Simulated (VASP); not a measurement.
# ZnO (P6_3mc) in VASP: vibrations by perturbation theory with PBE

Aim: the vibrations by perturbation theory of ZnO with PBE.

Everything below comes from runs of VASP 6.6.1. Logs are shortened: lines on timing, memory, paths and dates and some standing lists are left out, and cuts for length are marked.

### 1 The cell of the first run

It takes space group P6_3mc (No. 186, hexagonal). The conventional cell has a = 3.249 Å, b = 3.249 Å, c = 5.206 Å, α = 90.00°, β = 90.00°, γ = 120.00°. Within 2.6 Å of Zn (site symmetry 3m) lie 4 O at 1.97 to 1.98 Å. O (site symmetry 3m) has 4 Zn at 1.97 to 1.98 Å within 2.6 Å.

### 2 Vibrations by perturbation theory, PBE

INCAR reads:

```
PREC = Accurate
ENCUT = 600
EDIFF = 1E-8
ISMEAR = 0
SIGMA = 0.01
LREAL = False
LASPH = True
NELM = 120
ALGO = Normal
ISIF = 2
LWAVE = False
LCHARG = True
GGA = PE
IBRION = 8
NSW = 1
GGA_COMPAT = False
```

KPOINTS reads:

```
Automatic mesh
0
Gamma
  5 5 3
```

POSCAR reads:

```
ZnO
1.0
    3.2493080000      0.0000000000      0.0000000000
   -1.6246540000      2.8139830000      0.0000000000
    0.0000000000      0.0000000000      5.2057090000
Zn O
2 2
Direct
    0.3333333333      0.6666666667      0.5000000000
    0.6666666667      0.3333333333      0.0000000000
    0.6666666667      0.3333333333      0.3790100000
    0.3333333333      0.6666666667      0.8790100000
```

Potentials or basis: VASP PAW PBE potentials, release 64 (Zn, O).

Launch:

```bash
$ cat potpaw_PBE.64/Zn/POTCAR potpaw_PBE.64/O/POTCAR > POTCAR
$ mpirun -np 1 vasp_std > vasp.out
```

OUTCAR:

```text
PREC = Accurate
   ENCUT = 600
   EDIFF = 1E-8
   ISMEAR = 0
   LREAL = False
   LASPH = True
   NELM = 120
   ISIF = 2
   GGA = PE
   IBRION = 8
   NSW = 1

 ion  position               nearest neighbor table
   1  0.333  0.667  0.500-   4 1.97   3 1.98   3 1.98   3 1.98
   2  0.667  0.333  0.000-   3 1.97   4 1.98   4 1.98   4 1.98
   3  0.667  0.333  0.379-   2 1.97   1 1.98   1 1.98   1 1.98
   4  0.333  0.667  0.879-   1 1.97   2 1.98   2 1.98   2 1.98

  LATTYP: Found a hexagonal cell.
 ALAT       =     3.2493080000
 C/A-ratio  =     1.6020977390

  Lattice vectors:

 A1 = (   3.2493080000,   0.0000000000,   0.0000000000)
 A2 = (  -1.6246540000,   2.8139830000,   0.0000000000)
 A3 = (   0.0000000000,   0.0000000000,   5.2057090000)

Analysis of symmetry for initial positions (statically):
=====================================================================
 Subroutine PRICEL returns:
 Original cell was already a primitive cell.

 Routine SETGRP: Setting up the symmetry group for a
 hexagonal supercell.

 Subroutine GETGRP returns: Found 12 space group operations
 (whereof  6 operations were pure point group operations)
 out of a pool of 24 trial point group operations.

The static configuration has the point symmetry C_3v.
 The point group associated with its full space group is C_6v.

Analysis of symmetry for dynamics (positions and initial velocities):
=====================================================================
 Subroutine PRICEL returns:
 Original cell was already a primitive cell.

 Routine SETGRP: Setting up the symmetry group for a
 hexagonal supercell.

 Subroutine GETGRP returns: Found 12 space group operations
[... 430 lines left out ...]
  ---------------------------------------------------
  free  energy   TOTEN  =       -17.8185788373 eV

  energy  without entropy=      -17.8185788373  energy(sigma->0) =      -17.81857884

[... ionic steps 2 to 9 ...]

--------------------------------------- Ionic step       10  -------------------------------------------

------------------------ aborting loop because EDIFF is reached ----------------------------------------

[... ionic steps 11 to 11 ...]

--------------------------------------- Ionic step       12  -------------------------------------------

 Free energy of the ion-electron system (eV)
  ---------------------------------------------------
  ---------------------------------------------------
  free energy    TOTEN  =        -0.37893605 eV

  energy without entropy =       -0.37893605

------------------------ aborting loop because EDIFF is reached ----------------------------------------

 INTERNAL STRAIN TENSOR  FOR ION    3  DIRECTION 3   (eV/Angst):
 -----------------------------------------------------------------------------
     4.72860  0.00000  0.00000
    -0.00000  4.72860  0.00000
     0.00000  0.00000-10.48367

 INTERNAL STRAIN TENSOR FOR ION    4 for displacements in x,y,z  (eV/Angst):
          X           Y           Z          XY          YZ          ZX
  --------------------------------------------------------------------------------
  x     0.00000     0.00000    -0.00000    -8.46345     0.00000     4.68857
  y    -8.46345     8.46345     0.00000     0.00000     5.00516     0.00000
  z     4.72860     4.72860   -10.48367    -0.00000     0.00000     0.00000

 SECOND DERIVATIVES (NOT SYMMETRIZED)
 ------------------------------------
               1X          1Y          1Z          2X          2Y          2Z          3X          3Y          3Z          4X          4Y          4Z
  1X    -7.676323    0.000000   -0.000000    0.329228    0.000000   -0.000000    7.424999    0.000000    0.000000   -0.077903   -0.000000   -0.000000
  1Y     0.000000   -7.676322    0.000000    0.000000    0.329227    0.000000   -0.000000    7.424997    0.000000    0.000000   -0.077903    0.000000
  1Z     0.000000    0.000000  -12.259928    0.000000    0.000000    5.015905   -0.000000    0.000000    1.433195    0.000000    0.000000    5.810828
  2X     0.329228    0.000000    0.000000   -7.676323    0.000000    0.000000   -0.077903   -0.000000    0.000000    7.424999    0.000000    0.000000
  2Y    -0.000000    0.329227    0.000000   -0.000000   -7.676322    0.000000    0.000000   -0.077903    0.000000   -0.000000    7.424997    0.000000
  2Z     0.000000    0.000000    5.015905    0.000000    0.000000  -12.259928   -0.000000   -0.000000    5.810828    0.000000   -0.000000    1.433195
  3X     7.422125    0.000000   -0.000000   -0.092475   -0.000000    0.000000   -8.284514    0.000000    0.000000    0.954864    0.000000   -0.000000
  3Y     0.000000    7.422124    0.000000    0.000000   -0.092475    0.000000   -0.000000   -8.284513    0.000000   -0.000000    0.954864    0.000000
  3Z     0.000000    0.000000    1.397111    0.000000    0.000000    5.791566    0.000000    0.000000  -12.248783    0.000000    0.000000    5.060106
  4X    -0.092475    0.000000    0.000000    7.422125   -0.000000    0.000000    0.954864    0.000000   -0.000000   -8.284514    0.000000    0.000000
  4Y     0.000000   -0.092475    0.000000    0.000000    7.422124    0.000000   -0.000000    0.954864    0.000000   -0.000000   -8.284513    0.000000
  4Z     0.000000    0.000000    5.791566    0.000000    0.000000    1.397111    0.000000    0.000000    5.060106   -0.000000   -0.000000  -12.248783

 Eigenvectors and eigenvalues of the dynamical matrix
 ----------------------------------------------------

   1 f  =   16.423956 THz   103.194761 2PiTHz  547.844211 cm-1    67.923995 meV
             X         Y         Z           dx          dy          dz
     -0.000000  1.875989  2.602854     0.000000   -0.000000   -0.112752
      1.624654  0.937994  0.000000    -0.000000    0.000000    0.112752
      1.624654  0.937994  1.973016    -0.000000    0.000000   -0.698059
     -0.000000  1.875989  4.575870     0.000000   -0.000000    0.698059
[... 71 lines left out ...]
  12 f/i=    0.017872 THz     0.112292 2PiTHz    0.596138 cm-1     0.073912 meV
             X         Y         Z           dx          dy          dz
     -0.000000  1.875989  2.602854    -0.000000   -0.000000    0.633325
      1.624654  0.937994  0.000000    -0.000000   -0.000000    0.633325
      1.624654  0.937994  1.973016    -0.000000   -0.000000    0.314484
     -0.000000  1.875989  4.575870    -0.000000   -0.000000    0.314484

--------------------------------------------------------------------------------------------------------

 ELASTIC MODULI CONTR FROM IONIC RELAXATION (kBar)
 Direction    XX          YY          ZZ          XY          YZ          ZX
 --------------------------------------------------------------------------------
 XX        -735.5388    321.0709    460.7789      0.0000      0.0000     -0.0000
 YY         321.0709   -735.5385    460.7789      0.0000     -0.0000      0.0000
 ZZ         460.7789    460.7789  -1024.5295     -0.0000     -0.0000      0.0000
 XY           0.0000      0.0000     -0.0000   -528.3048     -0.0000      0.0000
 YZ           0.0000     -0.0000     -0.0000     -0.0000   -213.6620      0.0000
 ZX          -0.0000      0.0000      0.0000      0.0000      0.0000   -206.9601
 --------------------------------------------------------------------------------
```

stdout:

```text
POSCAR found type information on POSCAR ZnO
 POSCAR found :  2 types and       4 ions
 scaLAPACK will be used
 LDA part: xc-table for (Slater+PW92), standard interpolation
 POSCAR, INCAR and KPOINTS ok, starting setup
 FFT: planning ... GRIDC
 FFT: planning ... GRID_SOFT
 FFT: planning ... GRID
 WAVECAR not read
 entering main loop
 Linear response reoptimize wavefunctions to high precision
 Linear response DOF=           4
 Linear response progress:
 first order change of Fermi-energy  -0.79359E+01
 force on displaced ion       1 direction 1 :  -7.676   0.001  -0.000
 Linear response progress:
 first order change of Fermi-energy   0.70302E-01
 force on displaced ion       1 direction 3 :  -0.000  -0.000 -12.260
 Linear response progress:
 first order change of Fermi-energy   0.10453E+00
 force on displaced ion       3 direction 1 :  -8.285  -0.001   0.000
 Linear response progress:
 first order change of Fermi-energy  -0.70455E-01
 force on displaced ion       3 direction 3 :  -0.000   0.000 -12.249
 Linear response finished
```

Run time: 6.6 min. Hardware: 1 thread of Intel Xeon 8481C, shared host; peak memory 0.29 GiB.

Results:

```yaml
Highest_phonon_frequency_at_Γ_LO-TO_splitting_left_out: 548 cm⁻¹
```

Phonon frequencies in cm⁻¹ (negative: imaginary):
```tsv
q point	frequencies
(0.000, 0.000, 0.000)	-1 0 0 82 82 257 390 394 394 428 428 548
```

Caveat: the k points lie up to 0.45 Å⁻¹ apart; the cell stands under pressure or tension, which shifts response properties.
